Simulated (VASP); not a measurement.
# FeNi in VASP: further runs, part 2 of 2

VASP 6.6.1. Earlier steps stand in the parts before.

## 4. Single point, PBEsol, collinear spin, ferromagnetic start

This run uses another cell than the first one, of 11.72 Å³/atom.

INCAR reads:

```
ALGO = Normal ; EDIFF = 1E-6
ENCUT = 520 ; GGA = PS
ISIF = 2 ; ISMEAR = -1
ISPIN = 2 ; LASPH = True
LCHARG = True ; LELF = True
LMAXMIX = 4 ; LORBIT = 11
LREAL = False ; LVHAR = True
LWAVE = False ; MAGMOM = 1 3
NBANDS = 20 ; NELM = 150
PREC = Accurate ; SIGMA = 0.05
```

KPOINTS reads:

```
k-points
0
Gamma
  10 10 8
```

POSCAR reads:

```
FeNi
1.0
    2.5497753233      0.0000000000      0.0000000000
    0.0000000000      2.5497753233      0.0000000000
    0.0000000000      0.0000000000      3.6057225456
Ni Fe
1 1
Direct
    0.5000000000      0.5000000000      0.5000000000
    0.0000000000      0.0000000000      0.0000000000
```

Potentials or basis: VASP PAW PBE potentials, release 64 (Ni, Fe).

On the command line:

```sh
cat potpaw_PBE.64/Ni/POTCAR potpaw_PBE.64/Fe/POTCAR > POTCAR
mpirun -np 1 vasp_std > vasp.out
```

OUTCAR:

```text
EDIFF = 1E-6
   ENCUT = 520
   GGA = PS
   ISIF = 2
   ISMEAR = -1
   ISPIN = 2
   LASPH = True
   LORBIT = 11
   LREAL = False
   NELM = 150
   PREC = Accurate

 ion  position               nearest neighbor table
   1  0.500  0.500  0.500-   2 2.55   2 2.55   2 2.55   2 2.55   2 2.55   2 2.55   2 2.55   2 2.55

   2  0.000  0.000  0.000-   1 2.55   1 2.55   1 2.55   1 2.55   1 2.55   1 2.55   1 2.55   1 2.55

  LATTYP: Found a simple tetragonal cell.
 ALAT       =     2.5497753233
 C/A-ratio  =     1.4141334386

  Lattice vectors:

[... 1319 lines left out ...]
  external PRESSURE =    -143.1343112 kB  Pullay stress =       0.0000000 kB

 VOLUME and BASIS-vectors are now :
 -----------------------------------------------------------------------------
  energy-cutoff  :      520.00
  volume of cell :       23.44
      direct lattice vectors                 reciprocal lattice vectors
     2.549775323  0.000000000  0.000000000     0.392191418  0.000000000  0.000000000
     0.000000000  2.549775323  0.000000000     0.000000000  0.392191418  0.000000000
     0.000000000  0.000000000  3.605722546     0.000000000  0.000000000  0.277336924

 POSITION                                       TOTAL-FORCE (eV/Angst)
 -----------------------------------------------------------------------------------
      1.27489      1.27489      1.80286         0.000000      0.000000      0.000000
      0.00000      0.00000      0.00000         0.000000      0.000000      0.000000
 -----------------------------------------------------------------------------------
    total drift:                               -0.000000      0.000000      0.000000

  FREE ENERGIE OF THE ION-ELECTRON SYSTEM (eV)
  ---------------------------------------------------
  free  energy   TOTEN  =       -15.0749759089 eV

  energy  without entropy=      -15.0652750512  energy(sigma->0) =      -15.07012548

 total charge

# of ion       s       p       d       tot
------------------------------------------
    1        0.501   0.500   8.295   9.296
    2        0.461   0.477   6.152   7.090
--------------------------------------------------
tot          0.962   0.977  14.447  16.386

 magnetization (x)

# of ion       s       p       d       tot
------------------------------------------
    1       -0.027  -0.061   0.727   0.639
    2       -0.000  -0.020   2.719   2.699
--------------------------------------------------
tot         -0.027  -0.081   3.446   3.338
```

OSZICAR:

```text
N       E                     dE             d eps       ncg     rms          rms(c)
DAV:   1     0.838129138866E+02    0.83813E+02   -0.84736E+03  9128   0.124E+03
DAV:   2    -0.129954915945E+02   -0.96808E+02   -0.87022E+02  8480   0.215E+02
DAV:   3    -0.174296131182E+02   -0.44341E+01   -0.42399E+01  9496   0.564E+01
DAV:   4    -0.174757708911E+02   -0.46158E-01   -0.46128E-01  9592   0.531E+00
DAV:   5    -0.174768613939E+02   -0.10905E-02   -0.10904E-02  9380   0.815E-01    0.154E+01
DAV:   6    -0.156393717017E+02    0.18375E+01   -0.95745E+00  9284   0.625E+01    0.105E+01
DAV:   7    -0.155637074435E+02    0.75664E-01   -0.31229E+00 10240   0.407E+01    0.111E+01
DAV:   8    -0.151299354682E+02    0.43377E+00   -0.16394E+00 10892   0.304E+01    0.463E+00
DAV:   9    -0.150892470095E+02    0.40688E-01   -0.98671E-02 12692   0.651E+00    0.166E+00
DAV:  10    -0.150757356387E+02    0.13511E-01   -0.10446E-02 13600   0.214E+00    0.514E-01
DAV:  11    -0.150750089817E+02    0.72666E-03   -0.13697E-03 12460   0.454E-01    0.158E-01
DAV:  12    -0.150749824953E+02    0.26486E-04   -0.13786E-04 11148   0.293E-01    0.780E-02
DAV:  13    -0.150749751032E+02    0.73921E-05   -0.25621E-05 13048   0.100E-01    0.323E-02
DAV:  14    -0.150749759089E+02   -0.80577E-06   -0.41291E-06  7768   0.344E-02
   1 F= -.15074976E+02 E0= -.15070125E+02  d E =-.970086E-02  mag=     3.3296
```

stdout:

```text
POSCAR found type information on POSCAR NiFe
 POSCAR found :  2 types and       2 ions
 scaLAPACK will be used
 -----------------------------------------------------------------------------
|                                                                             |
|                                                                             |
|     You enforced a specific xc type in the INCAR file but a different       |
|     I HOPE YOU KNOW WHAT YOU ARE DOING!                                     |
|                                                                             |
 -----------------------------------------------------------------------------

 LDA part: xc-table for (Slater+PW92), standard interpolation
 POSCAR, INCAR and KPOINTS ok, starting setup
 FFT: planning ... GRIDC
 FFT: planning ... GRID_SOFT
 FFT: planning ... GRID
 WAVECAR not read
 entering main loop
```

Run time: 80 s. Hardware: 1 thread of Intel Xeon 8259CL, shared host; peak memory 0.2 GiB.

Results:

| Item | Value |
| --- | --- |
| Free energy | -15.0750 eV |
| Pressure | -14.3 GPa |
| Net moment | 3.33 μB per cell |
| Site moments | Ni +0.64; Fe +2.70 μB |
| Valence electrons inside the program's atomic spheres | Ni 9.30; Fe 7.09 |

Caveat: the cell stands under tension; the PAW data sets were made with another functional, which shifts forces and pressure a little.

## 5. Single point, PBEsol, collinear spin, ferromagnetic start

This run uses another cell than the first one, of 11.95 Å³/atom.

INCAR reads:

```
SYSTEM = FeNi
PREC     = Accurate       ! precision mode
ENCUT    = 520            ! plane-wave cutoff, eV
EDIFF    = 1E-7           ! SCF threshold, eV
ISMEAR   = -1             ! smearing method
SIGMA    = 0.05           ! smearing width, eV
LREAL    = .FALSE.        ! projectors in reciprocal space
LASPH    = .TRUE.         ! aspherical terms in the spheres
NELM     = 150            ! most SCF steps
ALGO     = Normal         ! electronic algorithm
ISIF     = 2              ! what is computed and relaxed
LWAVE    = .FALSE.        ! write WAVECAR
LCHARG   = .FALSE.        ! write CHGCAR
ISPIN    = 2              ! spin polarisation
MAGMOM   = 1 3            ! initial moments
LORBIT   = 11             ! projections on sites
LMAXMIX  = 4              ! l up to which the mixer works
GGA      = PS             ! functional
NBANDS   = 20             ! bands
```

KPOINTS reads:

```
Automatic mesh
0
G
  10 10 8
  0 0 0
```

POSCAR reads:

```
FeNi
1.0
    2.5663327699      0.0000000000      0.0000000000
    0.0000000000      2.5663327699      0.0000000000
    0.0000000000      0.0000000000      3.6291369845
Ni Fe
1 1
Direct
    0.5000000000      0.5000000000      0.5000000000
    0.0000000000      0.0000000000      0.0000000000
```

On the command line:

```sh
cat potpaw_PBE.64/Ni/POTCAR potpaw_PBE.64/Fe/POTCAR > POTCAR
mpirun -np 1 vasp_std > vasp.out
```

It took 89 s on 1 thread of Intel Xeon 8259CL, shared host; peak memory 0.2 GiB.

It converged, with:

```
Free energy                                           : -15.0297 eV
Pressure                                              : -17.0 GPa
Net moment                                            : 3.36 μB per cell
Site moments                                          : Ni +0.65; Fe +2.73 μB
Valence electrons inside the program's atomic spheres : Ni 9.27; Fe 7.05
```

Stress tensor (GPa, compression positive):
```
-16.98   0.00   0.00
  0.00 -16.98   0.00
  0.00   0.00 -17.09
```

Levels at points of the mesh, in eV from the Fermi level:
Spin up:
| k point | band 9 | band 10 | band 11 | band 12 | band 13 | band 14 |
| --- | --- | --- | --- | --- | --- | --- |
| (0.00, 0.00, 0.00) | -0.74 | -0.56 | -0.56 | 2.26 | 8.66 | 13.87 |
| (0.50, 0.00, 0.00) | -1.56 | -1.38 | 0.59 | 1.02 | 10.86 | 10.86 |
| (0.50, 0.50, 0.00) | -0.55 | -0.35 | 2.29 | 2.29 | 8.45 | 8.87 |
| (0.00, 0.00, 0.50) | -1.55 | -1.55 | -1.25 | -0.98 | 17.92 | 17.92 |
| (0.50, 0.00, 0.50) | -0.73 | -0.70 | -0.30 | -0.29 | 5.15 | 5.60 |
| (0.50, 0.50, 0.50) | -0.70 | -0.35 | 7.30 | 7.30 | 7.31 | 7.31 |
Spin down:
| k point | band 4 | band 5 | band 6 | band 7 | band 8 | band 9 | band 10 | band 11 | band 12 | band 13 |
| --- | --- | --- | --- | --- | --- | --- | --- | --- | --- | --- |
| (0.00, 0.00, 0.00) | -1.22 | -1.22 | -0.77 | -0.40 | 0.37 | 1.59 | 1.59 | 1.94 | 2.41 | 9.68 |
| (0.50, 0.00, 0.00) | -1.98 | -1.28 | -1.07 | -0.81 | -0.67 | 0.79 | 1.18 | 1.39 | 3.27 | 11.42 |
| (0.50, 0.50, 0.00) | -3.00 | 0.32 | 0.63 | 1.35 | 1.35 | 1.65 | 2.31 | 2.41 | 2.41 | 9.48 |
| (0.00, 0.00, 0.50) | -1.44 | -1.23 | -0.87 | -0.87 | -0.34 | 0.31 | 0.87 | 0.87 | 1.87 | 18.14 |
| (0.50, 0.00, 0.50) | -1.38 | -1.15 | -0.46 | -0.28 | -0.14 | 0.51 | 1.37 | 1.55 | 1.75 | 6.29 |
| (0.50, 0.50, 0.50) | -2.24 | -1.37 | -1.37 | -0.70 | 0.33 | 1.17 | 2.31 | 7.86 | 7.86 | 7.98 |

Caveat: the cell stands under tension; the PAW data sets were made with another functional, which shifts forces and pressure a little.

## 6. Single point, PBEsol, collinear spin, ferromagnetic start

This run uses another cell than the first one, of 12.18 Å³/atom.

INCAR reads:

```
PREC = Accurate
ENCUT = 520
EDIFF = 1E-6
ISMEAR = -1
SIGMA = 0.05
LREAL = False
LASPH = True
NELM = 150
ALGO = Normal
ISIF = 2
LWAVE = False
LCHARG = False
ISPIN = 2
MAGMOM = 1 3
LORBIT = 11
LMAXMIX = 4
GGA = PS
NBANDS = 20
```

KPOINTS reads:

```
regular mesh
0
Gamma
  10 10 8
```

POSCAR reads:

```
FeNi
1.0
    2.5826792792      0.0000000000      0.0000000000
    0.0000000000      2.5826792792      0.0000000000
    0.0000000000      0.0000000000      3.6522531299
Ni Fe
1 1
Direct
    0.5000000000      0.5000000000      0.5000000000
    0.0000000000      0.0000000000      0.0000000000
```

Potentials or basis: VASP PAW PBE potentials, release 64 (Ni, Fe).

On the command line:

```sh
cat potpaw_PBE.64/Ni/POTCAR potpaw_PBE.64/Fe/POTCAR > POTCAR
mpirun -np 1 vasp_std > vasp.out
```

Wall time 77 s (1 thread of Intel Xeon 8259CL, shared host); peak memory 0.2 GiB.

The run converged. Its results:

| Property | Result |
| --- | --- |
| Free energy | -14.9776 eV |
| Pressure | -19.2 GPa |
| Net moment | 3.39 μB per cell |
| Site moments | Ni +0.65; Fe +2.75 μB |
| Valence electrons inside the program's atomic spheres | Ni 9.24; Fe 7.02 |

Stress tensor (GPa, compression positive):
```
-19.13   0.00   0.00
  0.00 -19.13   0.00
  0.00   0.00 -19.33
```

Levels at points of the mesh, in eV from the Fermi level:
Spin up:
| k point | band 8 | band 9 | band 10 | band 11 | band 12 | band 13 | band 14 | band 15 |
| --- | --- | --- | --- | --- | --- | --- | --- | --- |
| (0.00, 0.00, 0.00) | -1.50 | -0.75 | -0.58 | -0.58 | 2.24 | 8.48 | 13.70 | 13.70 |
| (0.50, 0.00, 0.00) | -1.62 | -1.59 | -1.35 | 0.56 | 0.95 | 10.69 | 10.69 | 11.59 |
| (0.50, 0.50, 0.00) | -0.58 | -0.58 | -0.41 | 2.27 | 2.27 | 8.28 | 8.70 | 13.27 |
| (0.00, 0.00, 0.50) | -1.80 | -1.53 | -1.53 | -1.29 | -0.97 | 17.69 | 17.69 | 17.98 |
| (0.50, 0.00, 0.50) | -0.78 | -0.77 | -0.72 | -0.27 | -0.27 | 5.01 | 5.44 | 20.59 |
| (0.50, 0.50, 0.50) | -1.51 | -0.70 | -0.41 | 7.18 | 7.18 | 7.20 | 7.20 | 9.18 |
Spin down:
| k point | band 4 | band 5 | band 6 | band 7 | band 8 | band 9 | band 10 | band 11 | band 12 | band 13 |
| --- | --- | --- | --- | --- | --- | --- | --- | --- | --- | --- |
| (0.00, 0.00, 0.00) | -1.17 | -1.17 | -0.73 | -0.38 | 0.38 | 1.57 | 1.57 | 1.92 | 2.38 | 9.50 |
| (0.50, 0.00, 0.00) | -1.92 | -1.22 | -1.03 | -0.76 | -0.65 | 0.80 | 1.18 | 1.36 | 3.21 | 11.26 |
| (0.50, 0.50, 0.00) | -2.91 | 0.33 | 0.63 | 1.33 | 1.33 | 1.63 | 2.27 | 2.38 | 2.38 | 9.29 |
| (0.00, 0.00, 0.50) | -1.38 | -1.19 | -0.83 | -0.83 | -0.32 | 0.33 | 0.87 | 0.87 | 1.85 | 17.90 |
| (0.50, 0.00, 0.50) | -1.33 | -1.10 | -0.42 | -0.25 | -0.13 | 0.51 | 1.36 | 1.54 | 1.73 | 6.16 |
| (0.50, 0.50, 0.50) | -2.16 | -1.31 | -1.31 | -0.67 | 0.33 | 1.17 | 2.27 | 7.73 | 7.73 | 7.87 |

Caveat: the cell stands under tension; the PAW data sets were made with another functional, which shifts forces and pressure a little.

## 7. Single point, PBEsol, collinear spin, ferromagnetic start (atoms moved at random)

INCAR reads:

```
SYSTEM = FeNi
  ALGO = Fast
  EDIFF = 1E-6
  ENCUT = 520
  GGA = PS
  ISIF = 2
  ISMEAR = -1
  ISPIN = 2
  LASPH = .TRUE.
  LCHARG = .FALSE.
  LMAXMIX = 4
  LORBIT = 11
  LREAL = .FALSE.
  LWAVE = .FALSE.
  MAGMOM = 1 3
  NBANDS = 20
  NELM = 150
  PREC = Accurate
  SIGMA = 0.05
```

KPOINTS reads:

```
k-points
0
G
  10 10 8
  0 0 0
```

POSCAR reads:

```
FeNi
1.0
    2.5330000000      0.0000000000      0.0000000000
    0.0000000000      2.5330000000      0.0000000000
    0.0000000000      0.0000000000      3.5820000000
Ni Fe
1 1
Direct
    0.5003430000      0.4891860000      0.5032510000
    0.0034410000     -0.0071130000      0.0119550000
```

On the command line:

```sh
cat potpaw_PBE.64/Ni/POTCAR potpaw_PBE.64/Fe/POTCAR > POTCAR
mpirun -np 1 vasp_std > vasp.out
```

Wall time 9.2 min (1 thread of Intel Xeon 8259CL, shared host); peak memory 0.38 GiB.

The run converged. Its results:

```yaml
Free_energy: -15.1085 eV
Pressure: -11.3 GPa
Largest_force: 0.233 eV/Å
Net_moment: 3.30 μB per cell
Site_moments: Ni +0.64; Fe +2.67 μB
Valence_electrons_inside_the_program's_atomic_spheres: Ni 9.33; Fe 7.13
```

Forces in eV/Å, atoms in the order of the input:
```
Ni   0.030  0.036  0.229
Fe  -0.030 -0.036 -0.229
```

Levels at points of the mesh, in eV from the Fermi level:
Spin up:
| k point | band 8 | band 9 | band 10 | band 11 | band 12 | band 13 | band 14 | band 15 |
| --- | --- | --- | --- | --- | --- | --- | --- | --- |
| (0.00, 0.00, 0.00) | -1.46 | -0.70 | -0.49 | -0.49 | 2.32 | 9.03 | 14.25 | 14.25 |
| (0.50, 0.00, 0.00) | -1.75 | -1.48 | -1.41 | 0.66 | 1.18 | 11.16 | 11.22 | 12.17 |
| (0.00, 0.50, 0.00) | -1.75 | -1.48 | -1.41 | 0.66 | 1.18 | 11.15 | 11.22 | 12.17 |
| (0.50, 0.50, 0.00) | -0.49 | -0.49 | -0.22 | 2.34 | 2.34 | 8.83 | 9.24 | 13.77 |
| (0.00, 0.00, 0.50) | -1.75 | -1.59 | -1.59 | -1.17 | -1.00 | 18.40 | 18.40 | 18.79 |
| (0.50, 0.00, 0.50) | -0.73 | -0.65 | -0.64 | -0.36 | -0.31 | 5.44 | 5.93 | 21.07 |
| (0.00, 0.50, 0.50) | -0.73 | -0.65 | -0.64 | -0.36 | -0.31 | 5.44 | 5.93 | 21.07 |
| (0.50, 0.50, 0.50) | -1.58 | -0.70 | -0.22 | 7.44 | 7.45 | 7.66 | 7.66 | 9.56 |
Spin down:
| k point | band 4 | band 5 | band 6 | band 7 | band 8 | band 9 | band 10 | band 11 | band 12 | band 13 |
| --- | --- | --- | --- | --- | --- | --- | --- | --- | --- | --- |
| (0.00, 0.00, 0.00) | -1.31 | -1.31 | -0.85 | -0.44 | 0.34 | 1.64 | 1.64 | 1.99 | 2.48 | 10.05 |
| (0.50, 0.00, 0.00) | -2.12 | -1.39 | -1.15 | -0.90 | -0.73 | 0.77 | 1.20 | 1.45 | 3.41 | 11.76 |
| (0.00, 0.50, 0.00) | -2.12 | -1.39 | -1.15 | -0.90 | -0.73 | 0.77 | 1.20 | 1.45 | 3.41 | 11.76 |
| (0.50, 0.50, 0.00) | -3.19 | 0.32 | 0.64 | 1.38 | 1.39 | 1.69 | 2.40 | 2.47 | 2.47 | 9.86 |
| (0.00, 0.00, 0.50) | -1.56 | -1.32 | -0.93 | -0.93 | -0.38 | 0.29 | 0.86 | 0.86 | 1.91 | 18.64 |
| (0.50, 0.00, 0.50) | -1.48 | -1.24 | -0.53 | -0.32 | -0.15 | 0.52 | 1.40 | 1.60 | 1.80 | 6.58 |
| (0.00, 0.50, 0.50) | -1.48 | -1.24 | -0.53 | -0.32 | -0.15 | 0.52 | 1.40 | 1.60 | 1.80 | 6.58 |
| (0.50, 0.50, 0.50) | -2.40 | -1.48 | -1.48 | -0.75 | 0.32 | 1.18 | 2.40 | 8.06 | 8.06 | 8.30 |

Caveat: the cell differs from its parent crystal (atoms moved at random); the cell stands under tension; the PAW data sets were made with another functional, which shifts forces and pressure a little.

## 8. The runs side by side

```csv
cell,gap on the mesh (eV),pressure (GPa),moment (μB)
"a = 2.516, b = 2.516, c = 3.558 Å, 2 atoms, atomic positions A",none,-8.1,3.28
"a = 2.533, b = 2.533, c = 3.582 Å, 2 atoms, atomic positions A",none,-11.4,3.30
"a = 2.550, b = 2.550, c = 3.606 Å, 2 atoms, atomic positions A",none,-14.3,3.33
"a = 2.566, b = 2.566, c = 3.629 Å, 2 atoms, atomic positions A",none,-17.0,3.36
"a = 2.583, b = 2.583, c = 3.652 Å, 2 atoms, atomic positions A",none,-19.2,3.39
"a = 2.533, b = 2.533, c = 3.582 Å, 2 atoms, atomic positions B",none,-11.3,3.30
```

Alike in all rows: task single point; level PBEsol; potentials or basis VASP PAW PBE potentials, release 64 (Ni, Fe); spin collinear, ferromagnetic start; k mesh 10 × 10 × 8; cutoff (eV) 520; smearing fermi-dirac 0.05 eV.

Caveats: the cell stands under tension; the PAW data sets were made with another functional, which shifts forces and pressure a little.

Total energies depend on the potentials used, so only differences within one code and one set of settings carry meaning.
